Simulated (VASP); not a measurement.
# InAs in VASP: single point with PBE

Aim: the single point of InAs with PBE.

All numbers are computed with VASP 6.6.1; they aren't measurements. Logs are shortened: lines on timing, memory, paths and dates and some standing lists are left out, and cuts for length are marked.

**1. The cell of the first run**

The cell holds a slab with vacuum, 12 atoms: a = 4.375 Å, b = 6.187 Å, c = 32.907 Å, α = 90.00°, β = 90.00°, γ = 90.00°.

**2. Single point, PBE**

INCAR reads:

```
  ALGO = Normal
  DIPOL = 0.5 0.5 0.359
  EDIFF = 1E-6
  ENCUT = 400
  GGA = PE
  GGA_COMPAT = F
  IDIPOL = 3
  ISIF = 2
  ISMEAR = 0
  LASPH = T
  LCHARG = F
  LDIPOL = T
  LREAL = F
  LWAVE = F
  NBANDS = 66
  NELM = 120
  NELMDL = -8
  PREC = Accurate
  SIGMA = 0.05
```

KPOINTS reads:

```
k-points
0
Gamma
  8 6 1
```

POSCAR reads:

```
InAs
1.0
    4.3745686570      0.0000000000      0.0000000000
    0.0000000000      6.1865742743      0.0000000000
    0.0000000000      0.0000000000     32.9067901754
In As
6 6
Direct
    0.0000000000     -0.0972805884      0.2077256820
    0.5000000000      0.3293465343      0.2551758002
    0.0000000000     -0.1673157635      0.3274562759
    0.5000000000      0.3326058507      0.3899337324
    0.0000000000     -0.1708577570      0.4622111855
    0.5000000000      0.4024584860      0.5096665931
    0.5000000000      0.1114153086      0.1844759486
    0.0000000000      0.5796906930      0.2604905854
    0.5000000000      0.0845326771      0.3236075833
    0.0000000000      0.5844818089      0.3937684320
    0.5000000000      0.0794864968      0.4568883542
    0.0000000000      0.6112111261      0.5329103291
```

Potentials or basis: VASP PAW PBE potentials, release 64 (In_d, As).

Started as:

```sh
> cat potpaw_PBE.64/In_d/POTCAR potpaw_PBE.64/As/POTCAR > POTCAR
> mpirun -np 1 vasp_std > vasp.out
```

OUTCAR:

```text
EDIFF = 1E-6
   ENCUT = 400
   GGA = PE
   ISIF = 2
   ISMEAR = 0
   LASPH = T
   LREAL = F
   NELM = 120
   NELMDL = -8
   PREC = Accurate

 ion  position               nearest neighbor table
   1  0.000  0.903  0.208-   8 2.65   7 2.65   7 2.65   2 3.77   2 3.77   3 3.96
   2  0.500  0.329  0.255-   8 2.69   8 2.69   7 2.69   9 2.71   1 3.77   1 3.77
   3  0.000  0.833  0.327-  10 2.67   9 2.69   9 2.69   8 2.70   1 3.96
   4  0.500  0.333  0.390-   9 2.67  10 2.69  10 2.69  11 2.70   6 3.96
   5  0.000  0.829  0.462-  11 2.69  11 2.69  12 2.69  10 2.71   6 3.77   6 3.77
   6  0.500  0.402  0.510-  11 2.65  12 2.65  12 2.65   5 3.77   5 3.77   4 3.96
   7  0.500  0.111  0.184-   1 2.65   1 2.65   2 2.69
   8  0.000  0.580  0.260-   1 2.65   2 2.69   2 2.69   3 2.70
   9  0.500  0.085  0.324-   4 2.67   3 2.69   3 2.69   2 2.71
  10  0.000  0.584  0.394-   3 2.67   4 2.69   4 2.69   5 2.71
  11  0.500  0.079  0.457-   6 2.65   5 2.69   5 2.69   4 2.70
  12  0.000  0.611  0.533-   6 2.65   6 2.65   5 2.69

  LATTYP: Found a simple orthorhombic cell.
 ALAT       =     4.3745686570
 B/A-ratio  =     1.4142135510
 C/A-ratio  =     7.5222936832

  Lattice vectors:

 A1 = (   4.3745686570,   0.0000000000,   0.0000000000)
 A2 = (   0.0000000000,   6.1865742743,   0.0000000000)
 A3 = (   0.0000000000,   0.0000000000,  32.9067901754)

Analysis of symmetry for initial positions (statically):
=====================================================================
 Subroutine PRICEL returns:
 Original cell was already a primitive cell.

 Routine SETGRP: Setting up the symmetry group for a
 simple orthorhombic supercell.

 Subroutine GETGRP returns: Found  2 space group operations
 (whereof  2 operations were pure point group operations)
 out of a pool of  8 trial point group operations.

The static configuration has the point symmetry C_1h.

Analysis of symmetry for dynamics (positions and initial velocities):
=====================================================================
 Subroutine PRICEL returns:
 Original cell was already a primitive cell.

 Routine SETGRP: Setting up the symmetry group for a
 simple orthorhombic supercell.

 Subroutine GETGRP returns: Found  2 space group operations
 (whereof  2 operations were pure point group operations)
 out of a pool of  8 trial point group operations.

The dynamic configuration has the point symmetry C_1h.

 Subroutine INISYM returns: Found  2 space group operations
 (whereof  2 operations are pure point group operations),
 and found     1 'primitive' translations

----------------------------------------------------------------------------------------

                                     Primitive cell

  volume of cell :     890.5760

  direct lattice vectors                    reciprocal lattice vectors
     4.374568657  0.000000000  0.000000000     0.228593966  0.000000000  0.000000000
     0.000000000  6.186574274  0.000000000     0.000000000  0.161640345  0.000000000
     0.000000000  0.000000000 32.906790175     0.000000000  0.000000000  0.030388865

  length of vectors
     4.374568657  6.186574274 32.906790175     0.228593966  0.161640345  0.030388865

  position of ions in fractional coordinates (direct lattice)
     0.000000000  0.902719412  0.207725682
     0.500000000  0.329346534  0.255175800
     0.000000000  0.832684237  0.327456276
     0.500000000  0.332605851  0.389933732
     0.000000000  0.829142243  0.462211186
     0.500000000  0.402458486  0.509666593
     0.500000000  0.111415309  0.184475949
     0.000000000  0.579690693  0.260490585
     0.500000000  0.084532677  0.323607583
     0.000000000  0.584481809  0.393768432
     0.500000000  0.079486497  0.456888354
     0.000000000  0.611211126  0.532910329

  ion indices of the primitive-cell ions
   primitive index   ion index
                 1           1
                 2           2
                 3           3
                 4           4
                 5           5
                 6           6
                 7           7
                 8           8
                 9           9
                10          10
                11          11
                12          12

----------------------------------------------------------------------------------------

 KPOINTS: k-points

Automatic generation of k-mesh.
 Grid dimensions read from file:
 generate k-points for:    8    6    1

 Generating k-lattice:

  Cartesian coordinates                     Fractional coordinates (reciprocal lattice)
     0.028574246  0.000000000  0.000000000     0.125000000  0.000000000  0.000000000
     0.000000000  0.026940057  0.000000000     0.000000000  0.166666667  0.000000000
     0.000000000  0.000000000  0.030388865     0.000000000  0.000000000  1.000000000

  Length of vectors
     0.028574246  0.026940057  0.030388865

  Shift w.r.t. Gamma in fractional coordinates (k-lattice)
     0.000000000  0.000000000  0.000000000

 Subroutine IBZKPT returns following result:
 ===========================================

 Found     20 irreducible k-points:

 Following reciprocal coordinates:
            Coordinates               Weight
  0.000000  0.000000  0.000000      1.000000
  0.125000  0.000000  0.000000      2.000000
  0.250000  0.000000  0.000000      2.000000
  0.375000  0.000000  0.000000      2.000000
  0.500000  0.000000  0.000000      1.000000
  0.000000  0.166667  0.000000      2.000000
[... 12 lines left out ...]
  0.375000  0.500000  0.000000      2.000000
  0.500000  0.500000  0.000000      1.000000
   k-points           NKPTS =     20   k-points in BZ     NKDIM =     20   number of bands    NBANDS=     66
   number of dos      NEDOS =    301   number of ions     NIONS =     12
   total plane-waves  NPLWV = 259200
   dimension x,y,z NGX =    30 NGY =   40 NGZ =  216
   dimension x,y,z NGXF=    60 NGYF=   80 NGZF=  432
   ions per type =               6   6
   NGX,Y,Z   is equivalent  to a cutoff of  11.40, 10.75, 10.91 a.u.
   NGXF,Y,Z  is equivalent  to a cutoff of  22.80, 21.50, 21.82 a.u.
 SYSTEM =  unknown system
   PREC   = accura    normal or accurate (medium, high low for compatibility)
   ISTART =      0    job   : 0-new  1-cont  2-samecut
   ICHARG =      2    charge: 1-file 2-atom 10-const
   ISPIN  =      1    spin polarized calculation?
   LNONCOLLINEAR =      F non collinear calculations
   LSORBIT =      F    spin-orbit coupling
   LASPH  =      T    aspherical Exc in radial PAW
   ENCUT  =  400.0 eV  29.40 Ry    5.42 a.u.   7.13 10.09 53.66*2*pi/ulx,y,z
   NELM   =    120;   NELMIN=  2; NELMDL= -8     # of ELM steps
   EDIFF  = 0.1E-05   stopping-criterion for ELM
   LREAL  =      F    real-space projection
   EDIFFG = 0.1E-04   stopping-criterion for IOM
   NSW    =      0    number of steps for IOM
   IBRION =     -1    ionic relax: 0-MD 1-quasi-New 2-CG
   NFREE  =      0    steps in history (QN), initial steepest desc. (CG)
   ISIF   =      2    stress and relaxation
   ISYM   =      2    0-nonsym 1-usesym 2-fastsym
   POTIM  = 0.5000    time-step for ionic-motion
   TEBEG  =    0.0;   TEEND  =   0.0 temperature during run
   PSTRESS=    0.0 pullay stress
   NELECT =     108.0000    total number of electrons
   NUPDOWN=      -1.0000    fix difference up-down
   EMIN   =  10.00;   EMAX   =-10.00  energy-range for DOS
   EFERMI =   0.00;   METHOD = LEGACY
   ISMEAR =     0;   SIGMA  =   0.05  broadening in eV -4-tet -1-fermi 0-gaus
   EFERMI_NEDOS =   21; number of points for ismear=-14 and -15
   IALGO  =     38    algorithm
   IMIX   =      4    mixing-type and parameters
     AMIX     =   0.40;   BMIX     =  1.00
     AMIX_MAG =   1.60;   BMIX_MAG =  1.00
  volume/ion in A,a.u.               =      74.21       500.83
  Fermi-wavevector in a.u.,A,eV,Ry     =   0.810325  1.531292  8.933941  0.656626
  Thomas-Fermi vector in A             =   1.919479
   LORBIT       =      0    0 simple, 1 ext, 2 COOP (PROOUT), +10 PAW based schemes
   GGA     = PE    functional components
   LHFCALC =     F    Hartree Fock is set to
   AEXX    =    0.0000 exact exchange contribution
   IVDW    =     0    specifies the selected vdW correction
   LEPSILON=     F    determine dielectric tensor
   LRPA    =     F    only Hartree local field effects (RPA)
 non-spin polarized calculation
 Gauss-broadening in eV      SIGMA  =   0.05
  energy-cutoff  :      400.00
  volume of cell :      890.58
 maximum number of plane-waves:     16256
 NGX is ok and might be reduce to    30
   NGX = 15   NGY = 21   NGZ =107

 dipolmoment           0.000000      0.000000     -0.000000 electrons x Angstroem

 number of electron     107.9999936 magnetization

 dipolmoment           0.000000      0.000000      0.000010 electrons x Angstroem

 Free energy of the ion-electron system (eV)
  ---------------------------------------------------
  ext. energy  EPLUGINS =         0.00000000
  ---------------------------------------------------
  free energy    TOTEN  =       -44.80915658 eV

  energy without entropy =      -44.80915658  energy(sigma->0) =      -44.80915658

 E-fermi :  -1.1735     XC(G=0):  -3.9205

 val. band max:       -1.3882503665   @ k =   0.0000   0.0000   0.0000
 cond. band min:      -0.8976972846   @ k =   0.0000   0.0000   0.0000
 fundamental gap:      0.4905530818
 Fermi energy:        -1.1734823048

 k-point     1 :       0.0000    0.0000    0.0000
  band No.  band energies     occupation
      1     -15.8656      2.00000
      2     -15.8651      2.00000
      3     -15.7746      2.00000
      4     -15.7692      2.00000
      5     -15.7314      2.00000
      6     -15.7252      2.00000
[... 58 lines left out ...]
     65       2.5199      0.00000
     66       2.6702      0.00000

 k-point     2 :       0.1250    0.0000    0.0000
  band No.  band energies     occupation
      1     -15.8636      2.00000
      2     -15.8630      2.00000
      3     -15.7734      2.00000
      4     -15.7692      2.00000
      5     -15.7294      2.00000
      6     -15.7246      2.00000
[... 58 lines left out ...]
     65       2.3381      0.00000
     66       2.7367      0.00000

 k-point     3 :       0.2500    0.0000    0.0000
  band No.  band energies     occupation
      1     -15.8598      2.00000
      2     -15.8591      2.00000
      3     -15.7706      2.00000
      4     -15.7688      2.00000
      5     -15.7370      2.00000
      6     -15.7348      2.00000
[... 1162 lines left out ...]
     65       3.2482      0.00000
     66       3.2483      0.00000

 k-point    20 :       0.5000    0.5000    0.0000
  band No.  band energies     occupation
      1     -15.8413      2.00000
      2     -15.8409      2.00000
      3     -15.7677      2.00000
      4     -15.7673      2.00000
      5     -15.7504      2.00000
      6     -15.7500      2.00000
[... 58 lines left out ...]
     65       3.1591      0.00000
     66       3.1595      0.00000

------------------------ aborting loop because EDIFF is reached ----------------------------------------

 vacuum level on the upper side and lower side of the slab       (xc-potential included)        -0.006        -0.006

  FORCE on cell =-STRESS in cart. coord.  units (eV):
  Direction    XX          YY          ZZ          XY          YZ          ZX
  --------------------------------------------------------------------------------------
  -------------------------------------------------------------------------------------
  Total       -2.0817448     -0.8554760      0.0244209      0.0000000      0.0063976      0.0000000
  in kB       -3.7451316     -1.5390312      0.0439340      0.0000000      0.0115094      0.0000000
  external PRESSURE =      -1.7467429 kB  Pullay stress =       0.0000000 kB

 VOLUME and BASIS-vectors are now :
 -----------------------------------------------------------------------------
  energy-cutoff  :      400.00
  volume of cell :      890.58
      direct lattice vectors                 reciprocal lattice vectors
     4.374568657  0.000000000  0.000000000     0.228593966  0.000000000  0.000000000
     0.000000000  6.186574274  0.000000000     0.000000000  0.161640345  0.000000000
     0.000000000  0.000000000 32.906790175     0.000000000  0.000000000  0.030388865

 POSITION                                       TOTAL-FORCE (eV/Angst)
 -----------------------------------------------------------------------------------
      0.00000      5.58474      6.83559         0.000000     -0.000905      0.003485
      2.18728      2.03753      8.39702         0.000000     -0.001011      0.002444
      0.00000      5.15146     10.77553         0.000000      0.003409      0.001873
      2.18728      2.05769     12.83147         0.000000      0.003938     -0.002898
      0.00000      5.12955     15.20989         0.000000     -0.001214     -0.002546
      2.18728      2.48984     16.77149         0.000000      0.000530     -0.003656
      2.18728      0.68928      6.07051         0.000000      0.002891     -0.017094
      0.00000      3.58630      8.57191         0.000000     -0.005198      0.000169
      2.18728      0.52297     10.64889         0.000000     -0.000011     -0.001476
      0.00000      3.61594     12.95766         0.000000     -0.000851      0.002041
      2.18728      0.49175     15.03473         0.000000     -0.003972      0.000445
      0.00000      3.78130     17.53637         0.000000      0.002393      0.017213
 -----------------------------------------------------------------------------------
    total drift:                                0.000000      0.002757     -0.001153

  FREE ENERGIE OF THE ION-ELECTRON SYSTEM (eV)
  ---------------------------------------------------
  free  energy   TOTEN  =       -44.8091565770 eV

  energy  without entropy=      -44.8091565770  energy(sigma->0) =      -44.80915658

 vacuum level on the upper side and lower side of the slab         3.464         3.464
```

It took 56 min on 1 thread of Intel Xeon 8259CL, shared host; peak memory 0.93 GiB.

What came out:

| Property | Result |
| --- | --- |
| Free energy | -44.8092 eV |
| Largest force | 0.017 eV/Å |
| Band gap on the k mesh | 0.49 eV |

Forces in eV/Å, atoms in the order of the input:
```
In   0.000 -0.001  0.003
In   0.000 -0.001  0.002
In   0.000  0.003  0.002
In   0.000  0.004 -0.003
In   0.000 -0.001 -0.003
In   0.000  0.001 -0.004
As   0.000  0.003 -0.017
As   0.000 -0.005  0.000
As   0.000  0.000 -0.001
As   0.000 -0.001  0.002
As   0.000 -0.004  0.000
As   0.000  0.002  0.017
```

Caveat: spin-orbit coupling is left out, which moves the levels of the heavy elements.
